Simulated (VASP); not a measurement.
# Be63C31 (a cell with a defect) in VASP: single point with PBEsol

Aim: the single point of Be63C31 (a cell with a defect) with PBEsol.

All numbers are computed with VASP 6.6.1; they aren't measurements. Logs are shortened: lines on timing, memory, paths and dates and some standing lists are left out, and cuts for length are marked.

### Step 1. The cell of the first run

The cell holds a defect, 94 atoms: a = 8.621 Å, b = 8.621 Å, c = 8.621 Å, α = 90.00°, β = 90.00°, γ = 90.00°.

### Step 2. Single point, PBEsol, collinear spin

INCAR

```
  PREC = Accurate
  ENCUT = 520
  EDIFF = 1E-6
  ISMEAR = -1
  SIGMA = 0.05
  LREAL = Auto
  LASPH = T
  NELM = 200
  ALGO = Normal
  ISIF = 2
  LWAVE = F
  LCHARG = T
  ISPIN = 2
  MAGMOM = 0 0 0 0 0.222 0 0 0 0 0 0.222 0 0 0 0 0.222 0 0 0 0 0 0 0 0 0.222 0 0.222 0 0 0 0.222 0 0 0 0 0 0 0.222 0 0 0.222 0 0.222 0 0 0 0.222 0 0 0.222 0.222 0.222 0 0 0 0 0 0.222 0 0 0 0 0 0 0 0 0 0 0 0.222 0 0 0 0.222 0 0 0 0 0 0 0 0.222 0 0 0 0 0 0 0 0 0 0 0 0.222
  LORBIT = 11
  GGA = PS
  LELF = T
  LVHAR = T
  NBANDS = 182
  ISYM = 0
  GGA_COMPAT = F
```

KPOINTS

```
Automatic mesh
0
Gamma
  1 1 1
  0.25 0.25 0.25
```

POSCAR

```
Be63C31
1.0
    8.6212760000      0.0000000000      0.0000000000
    0.0000000000      8.6212760000      0.0000000000
    0.0000000000      0.0000000000      8.6212760000
Be C
63 31
Direct
    0.3757560000      0.1252660000      0.1247800000
    0.3767170000      0.1241360000      0.6245640000
    0.3754930000      0.6242920000      0.1241670000
    0.8754010000      0.1236810000      0.1232280000
    0.8687450000      0.1299810000      0.6310050000
    0.8744570000      0.6241920000      0.1247020000
    0.8754410000      0.6227220000      0.6243740000
    0.1262060000      0.3746820000      0.1260780000
    0.1260880000      0.3768690000      0.6276000000
    0.1245800000      0.8744890000      0.1217180000
    0.1322920000      0.8664240000      0.6289650000
    0.6252080000      0.3743530000      0.1235510000
    0.6243220000      0.3752200000      0.6227210000
    0.6247950000      0.8733490000      0.1258750000
    0.6223200000      0.8730090000      0.6272390000
    0.1318260000      0.1322220000      0.3671330000
    0.1248990000      0.1226700000      0.8762100000
    0.1256150000      0.6258360000      0.3766340000
    0.1268470000      0.6215090000      0.8743120000
    0.6239590000      0.1222590000      0.3750820000
    0.6249310000      0.1264870000      0.8750730000
    0.6243170000      0.6213600000      0.3754360000
    0.6237370000      0.6272830000      0.8740630000
    0.1251770000      0.1242580000      0.1228700000
    0.1329750000      0.1318100000      0.6317060000
    0.1269320000      0.6242040000      0.1249540000
    0.1441370000      0.6225180000      0.6249010000
    0.6248620000      0.1251530000      0.1247460000
    0.6230170000      0.1238750000      0.6245560000
    0.6247360000      0.6240000000      0.1250920000
    0.6047910000      0.6230210000      0.6265200000
    0.3785480000      0.3755060000      0.3758320000
    0.3724680000      0.3749870000      0.8743890000
    0.3744820000      0.8739580000      0.3763680000
    0.3783100000      0.8720380000      0.8738840000
    0.8770010000      0.3759250000      0.3751940000
    0.8731120000      0.3746170000      0.8750380000
    0.8674460000      0.8676950000      0.3679560000
    0.8767530000      0.8745230000      0.8768430000
    0.3755280000      0.3751710000      0.1253080000
    0.3766460000      0.3960720000      0.6271220000
    0.3752330000      0.8729060000      0.1245600000
    0.3768590000      0.8572660000      0.6245200000
    0.8744790000      0.3748580000      0.1247230000
    0.8762720000      0.3764040000      0.6247340000
    0.8756750000      0.8747250000      0.1234980000
    0.8679860000      0.8669050000      0.6323000000
    0.3769050000      0.1244070000      0.3764740000
    0.3755340000      0.1250850000      0.8746960000
    0.3757860000      0.6243050000      0.3909570000
    0.3751000000      0.6237990000      0.8553170000
    0.8702710000      0.1302840000      0.3689240000
    0.8760370000      0.1241820000      0.8762070000
    0.8760430000      0.6229270000      0.3762610000
    0.8739730000      0.6239240000      0.8745810000
    0.1264410000      0.3773000000      0.3770610000
    0.1247340000      0.3732810000      0.8770460000
    0.1294320000      0.8712100000      0.3666280000
    0.1260080000      0.8742510000      0.8755440000
    0.6267520000      0.3729370000      0.3724650000
    0.6240290000      0.3756460000      0.8738450000
    0.6229000000      0.8737840000      0.3767120000
    0.6264320000      0.8748360000      0.8767360000
    0.9999460000      0.9997520000      0.0002260000
    0.9989380000      0.4987590000      0.0013770000
    0.0008970000      0.4994160000      0.5000810000
    0.5007600000      0.0006540000      0.0012050000
    0.5004410000      0.9989830000      0.4999100000
    0.5005460000      0.4990840000      0.9998260000
    0.5070220000      0.4926150000      0.4935540000
    0.2492650000      0.2474800000      0.0013130000
    0.2473300000      0.2469030000      0.4995750000
    0.2494400000      0.7501890000      0.9996110000
    0.2416900000      0.7581660000      0.4944650000
    0.7512070000      0.2484530000      0.0002610000
    0.7543780000      0.2453200000      0.4994950000
    0.7519980000      0.7504010000      0.0014550000
    0.7528450000      0.7524260000      0.4994670000
    0.2474480000      0.0007540000      0.2507810000
    0.2473430000      0.9995670000      0.7476820000
    0.2497900000      0.4994860000      0.2510600000
    0.2431770000      0.4925610000      0.7563670000
    0.7532620000      0.9996550000      0.2521190000
    0.7537300000      0.0002190000      0.7481190000
    0.7522270000      0.4988590000      0.2493210000
    0.7504090000      0.4991230000      0.7496560000
    0.0001340000      0.2469290000      0.2517920000
    0.9991930000      0.2453580000      0.7477430000
    0.9989090000      0.7526190000      0.2512430000
    0.0004920000      0.7520920000      0.7481140000
    0.5009490000      0.2474530000      0.2493330000
    0.5004620000      0.2494680000      0.7496840000
    0.5005200000      0.7501360000      0.2510660000
    0.5063720000      0.7559470000      0.7558510000
```

Potentials or basis: VASP PAW PBE potentials, release 64 (Be, C).

Started as:

```sh
$ cat potpaw_PBE.64/Be/POTCAR potpaw_PBE.64/C/POTCAR > POTCAR
$ mpirun -np 1 vasp_std > vasp.out
```

OUTCAR:

```text
PREC = Accurate
   ENCUT = 520
   EDIFF = 1E-6
   ISMEAR = -1
   LREAL = Auto
   LASPH = T
   NELM = 200
   ISIF = 2
   ISPIN = 2
   LORBIT = 11
   GGA = PS
   ISYM = 0

 ion  position               nearest neighbor table
   1  0.376  0.125  0.125-  91 1.85  71 1.85  67 1.86  79 1.89  28 2.15  40 2.15  49 2.16  24 2.16
                            48 2.17  42 2.18
   2  0.377  0.124  0.625-  68 1.86  92 1.86  80 1.88  72 1.88  25 2.10  29 2.12  48 2.14  49 2.16
                            43 2.30  41 2.34
   3  0.375  0.624  0.124-  69 1.86  73 1.87  81 1.88  93 1.88  26 2.14  42 2.14  40 2.15  30 2.15
                            50 2.30  51 2.32
   4  0.875  0.124  0.123-  64 1.85  75 1.85  83 1.87  87 1.87  52 2.12  53 2.13  46 2.15  24 2.15
                            28 2.16  44 2.17
   5  0.869  0.130  0.631-  76 1.80  84 1.80  88 1.81  53 2.12  29 2.12  45 2.13  52 2.26  47 2.27
                            25 2.28
   6  0.874  0.624  0.125-  77 1.85  85 1.85  65 1.86  89 1.89  44 2.15  30 2.15  55 2.16  46 2.16
                            54 2.17  26 2.18
   7  0.875  0.623  0.624-  66 1.86  86 1.86  78 1.88  90 1.88  47 2.11  45 2.12  54 2.14  55 2.16
                            27 2.32  31 2.33
   8  0.126  0.375  0.126-  81 1.86  71 1.87  65 1.87  87 1.89  57 2.15  40 2.15  26 2.15  24 2.16
                            56 2.16  44 2.17
   9  0.126  0.377  0.628-  82 1.80  66 1.87  88 1.89  72 1.89  25 2.11  27 2.12  57 2.15  45 2.15
[... 164 lines left out ...]
  93  0.501  0.750  0.251-  62 1.85  14 1.86  42 1.86  34 1.87  30 1.87  22 1.88   3 1.88  50 1.95

  94  0.506  0.756  0.756-  63 1.79  15 1.80  35 1.80  31 1.81  43 1.81  23 1.81  51 1.82

IMPORTANT INFORMATION: All symmetrisations will be switched off!
NOSYMM: (Re-)initialisation of all symmetry stuff for point group C_1.

----------------------------------------------------------------------------------------

                                     Primitive cell

  volume of cell :     640.7884

  direct lattice vectors                    reciprocal lattice vectors
     8.621276000  0.000000000  0.000000000     0.115992111  0.000000000  0.000000000
     0.000000000  8.621276000  0.000000000     0.000000000  0.115992111  0.000000000
     0.000000000  0.000000000  8.621276000     0.000000000  0.000000000  0.115992111

  length of vectors
     8.621276000  8.621276000  8.621276000     0.115992111  0.115992111  0.115992111

  position of ions in fractional coordinates (direct lattice)
     0.375756000  0.125266000  0.124780000
     0.376717000  0.124136000  0.624564000
     0.375493000  0.624292000  0.124167000
     0.875401000  0.123681000  0.123228000
     0.868745000  0.129981000  0.631005000
     0.874457000  0.624192000  0.124702000
[... 86 lines left out ...]
     0.500520000  0.750136000  0.251066000
     0.506372000  0.755947000  0.755851000

  ion indices of the primitive-cell ions
   primitive index   ion index
                 1           1
                 2           2
                 3           3
                 4           4
                 5           5
                 6           6
[... 86 lines left out ...]
                93          93
                94          94

----------------------------------------------------------------------------------------

 KPOINTS: Automatic mesh

Automatic generation of k-mesh.
 Grid dimensions read from file:
 generate k-points for:    1    1    1
[... 50 lines left out ...]
     AMIX     =   0.40;   BMIX     =  1.00
     AMIX_MAG =   1.60;   BMIX_MAG =  1.00
  volume/ion in A,a.u.               =       6.82        46.00
  Fermi-wavevector in a.u.,A,eV,Ry     =   1.196235  2.260557 19.469650  1.430979
  Thomas-Fermi vector in A             =   2.332181
   LORBIT       =     11    0 simple, 1 ext, 2 COOP (PROOUT), +10 PAW based schemes
   GGA     = PS    functional components
   LHFCALC =     F    Hartree Fock is set to
   AEXX    =    0.0000 exact exchange contribution
   IVDW    =     0    specifies the selected vdW correction
   LEPSILON=     F    determine dielectric tensor
   LRPA    =     F    only Hartree local field effects (RPA)
 spin polarized calculation
  energy-cutoff  :      520.00
  volume of cell :      640.79
 maximum number of plane-waves:     17254
   NGX = 33   NGY = 33   NGZ = 33

 number of electron     250.0000017 magnetization      -0.0227431

 number of electron     250.0000017 magnetization       0.0007264

 Free energy of the ion-electron system (eV)
  ---------------------------------------------------
  ext. energy  EPLUGINS =         0.00000000
  ---------------------------------------------------
  free energy    TOTEN  =      -571.98829951 eV

  energy without entropy =     -571.98829951  energy(sigma->0) =     -571.98829951

 E-fermi :   8.0290     XC(G=0): -11.4590

 val. band max:        7.0128733555   @ k =   0.2500  -0.2500   0.2500
 cond. band min:       8.9962519471   @ k =  -0.2500  -0.2500   0.2500
 fundamental gap:      1.9833785916
 Fermi energy:         8.0289972551

 spin component 1

 k-point     1 :       0.2500    0.2500    0.2500
  band No.  band energies     occupation
      1      -7.2240      1.00000
      2      -6.6290      1.00000
      3      -6.5648      1.00000
      4      -6.4923      1.00000
      5      -5.9823      1.00000
      6      -5.9140      1.00000
[... 549 lines left out ...]
    136      11.8966      0.00000
    137      11.9408      0.00000
 Fermi energy:         8.0289972551

 spin component 2

 k-point     1 :       0.2500    0.2500    0.2500
  band No.  band energies     occupation
      1      -7.2240      1.00000
      2      -6.6289      1.00000
      3      -6.5648      1.00000
      4      -6.4923      1.00000
      5      -5.9823      1.00000
      6      -5.9140      1.00000
[... 549 lines left out ...]
    136      11.8966      0.00000
    137      11.9408      0.00000
 [bands above 137 left out]

------------------------ aborting loop because EDIFF is reached ----------------------------------------

  FORCE on cell =-STRESS in cart. coord.  units (eV):
  Direction    XX          YY          ZZ          XY          YZ          ZX
  --------------------------------------------------------------------------------------
  -------------------------------------------------------------------------------------
  Total        2.2815584      2.3180169      2.5187151      0.8082024     -0.0203075     -0.0289934
  in kB        5.7046306      5.7957885      6.2975988      2.0207661     -0.0507754     -0.0724928
  external PRESSURE =       5.9326726 kB  Pullay stress =       0.0000000 kB

 VOLUME and BASIS-vectors are now :
 -----------------------------------------------------------------------------
  energy-cutoff  :      520.00
  volume of cell :      640.79
      direct lattice vectors                 reciprocal lattice vectors
     8.621276000  0.000000000  0.000000000     0.115992111  0.000000000  0.000000000
     0.000000000  8.621276000  0.000000000     0.000000000  0.115992111  0.000000000
     0.000000000  0.000000000  8.621276000     0.000000000  0.000000000  0.115992111

 POSITION                                       TOTAL-FORCE (eV/Angst)
 -----------------------------------------------------------------------------------
      3.23950      1.07995      1.07576        -0.019152     -0.002252      0.009938
      3.24778      1.07021      5.38454         0.017206      0.029145      0.011641
      3.23723      5.38219      1.07048         0.000692      0.005678      0.015729
      7.54707      1.06629      1.06238         0.033336      0.040385      0.008223
      7.48969      1.12060      5.44007         0.053166      0.016622      0.016703
      7.53894      5.38133      1.07509        -0.001764     -0.004478      0.014555
[... 86 lines left out ...]
      4.31512      6.46713      2.16451        -0.019734     -0.012191     -0.014216
      4.36557      6.51723      6.51640         0.014326      0.006403      0.009188
 -----------------------------------------------------------------------------------
    total drift:                                0.031577     -0.023353      0.010038

  FREE ENERGIE OF THE ION-ELECTRON SYSTEM (eV)
  ---------------------------------------------------
  free  energy   TOTEN  =      -571.9882995141 eV

  energy  without entropy=     -571.9882995063  energy(sigma->0) =     -571.98829951

 total charge

# of ion       s       p       d       tot
------------------------------------------
    1        0.433   0.865   0.000   1.298
    2        0.427   0.847   0.000   1.274
    3        0.423   0.835   0.000   1.258
    4        0.437   0.879   0.000   1.316
    5        0.443   0.856   0.000   1.299
    6        0.433   0.864   0.000   1.297
[... 86 lines left out ...]
   93        0.801   1.687   0.000   2.488
   94        0.811   1.724   0.000   2.535
--------------------------------------------------
tot         52.240 106.538   0.000 158.778

 magnetization (x)

# of ion       s       p       d       tot
------------------------------------------
    1        0.000  -0.000   0.000  -0.000
    2        0.000   0.000   0.000   0.000
    3        0.000   0.000   0.000   0.000
    4       -0.000  -0.000   0.000  -0.000
    5       -0.000  -0.000   0.000  -0.000
    6       -0.000  -0.000   0.000  -0.000
[... 86 lines left out ...]
   93       -0.000  -0.000   0.000  -0.000
   94        0.000   0.000   0.000   0.000
--------------------------------------------------
tot         -0.000  -0.000   0.000  -0.000
```

It took 44 min on 1 thread of Intel Xeon Platinum 8259CL at 2.50GHz (Skylake/Cascade Lake), shared host; peak memory 1.1 GiB.

Results:

```yaml
Free_energy: -571.9883 eV
Pressure: 0.6 GPa
Largest_force: 0.081 eV/Å
Band_gap_on_the_k_mesh: 1.98 eV
Net_moment: 0.00 μB per cell
Valence_electrons_inside_the_program's_atomic_spheres: Be 1.30, 1.27, 1.26, 1.32, 1.28, 1.31, 1.29, 1.23, 1.21, 1.20, 1.33 (each value once); C 2.52, 2.49, 2.50, 2.53, 2.48, 2.54 (each value once)
```

Forces on the atoms (eV/Å):
```
Be  -0.019 -0.002  0.010
Be   0.017  0.029  0.012
Be   0.001  0.006  0.016
Be   0.033  0.040  0.008
Be   0.053  0.017  0.017
Be  -0.002 -0.004  0.015
Be   0.034  0.007  0.029
Be   0.004  0.006  0.009
Be   0.005  0.007 -0.002
Be   0.030  0.034  0.023
Be   0.020  0.066  0.043
Be   0.005  0.005  0.012
Be   0.023 -0.003  0.013
Be   0.014  0.004  0.007
Be   0.024  0.050  0.015
Be   0.015  0.024  0.055
Be   0.003  0.030  0.027
Be   0.027  0.004  0.025
Be   0.015 -0.008  0.002
Be   0.012  0.044  0.028
Be   0.010 -0.007  0.009
Be   0.000 -0.009 -0.008
Be   0.014 -0.011  0.019
Be  -0.004 -0.027 -0.002
Be  -0.030 -0.028 -0.048
Be  -0.010 -0.001 -0.018
Be  -0.040 -0.014 -0.029
Be  -0.005 -0.005 -0.013
Be  -0.002 -0.022  0.001
Be  -0.006  0.011 -0.006
Be  -0.041  0.004  0.009
Be  -0.006  0.010 -0.025
Be  -0.010  0.028  0.005
Be  -0.022  0.014  0.022
Be  -0.006  0.018  0.023
Be   0.020  0.007  0.021
Be   0.007  0.002  0.016
Be   0.026  0.043  0.017
Be   0.009  0.024  0.004
Be  -0.001 -0.008 -0.015
Be  -0.008 -0.022 -0.019
Be   0.007  0.004  0.001
Be   0.005 -0.047 -0.009
Be   0.003 -0.002 -0.006
Be  -0.032 -0.008 -0.021
Be  -0.019 -0.021 -0.023
Be  -0.009 -0.026 -0.052
Be   0.002 -0.048 -0.041
Be   0.000  0.015 -0.013
Be  -0.016 -0.009  0.060
Be   0.018  0.012 -0.030
Be  -0.008 -0.062 -0.006
Be  -0.036 -0.042 -0.015
Be  -0.019 -0.016 -0.022
Be   0.015  0.013 -0.003
Be  -0.037 -0.003 -0.031
Be  -0.009 -0.023 -0.012
Be  -0.064 -0.009 -0.006
Be  -0.025 -0.035 -0.004
Be   0.004 -0.010  0.013
Be  -0.003  0.001  0.002
Be  -0.018 -0.011 -0.016
Be  -0.012  0.000 -0.018
C    0.003  0.004 -0.010
C    0.003  0.010  0.004
C    0.000 -0.014 -0.011
C    0.009 -0.013  0.009
C   -0.007 -0.006  0.004
C   -0.009  0.001 -0.010
C    0.009  0.028  0.006
C    0.002  0.002  0.012
C    0.021  0.023  0.002
C    0.006 -0.013  0.002
C   -0.011  0.034 -0.035
C    0.001 -0.007 -0.009
C    0.021 -0.022 -0.021
C    0.010 -0.002  0.000
C   -0.027 -0.042  0.055
C   -0.025  0.009  0.016
C    0.022 -0.065  0.006
C   -0.004 -0.002  0.003
C    0.042  0.049 -0.010
C   -0.030  0.004 -0.029
C    0.029  0.024 -0.005
C    0.012 -0.009  0.004
C   -0.012  0.002 -0.015
C   -0.005 -0.016 -0.005
C   -0.017  0.015  0.022
C    0.025 -0.006 -0.026
C   -0.022  0.004 -0.020
C    0.005 -0.006  0.000
C    0.002 -0.020 -0.009
C   -0.020 -0.012 -0.014
C    0.014  0.006  0.009
```

Levels at points of the mesh, in eV from the valence-band top:
Spin up:
```
           k point  band 123  band 124  band 125  band 126  band 127  band 128
(0.25, 0.25, 0.25)     -0.50     -0.05     -0.03      2.01      2.37      2.53
```
Spin down:
| k point | band 122 | band 123 | band 124 | band 125 | band 126 | band 127 | band 128 | band 129 |
| --- | --- | --- | --- | --- | --- | --- | --- | --- |
| (0.25, 0.25, 0.25) | -0.57 | -0.50 | -0.05 | -0.03 | 2.01 | 2.37 | 2.53 | 2.85 |

Caveat: the PAW data sets were made with another functional, which shifts forces and pressure a little.
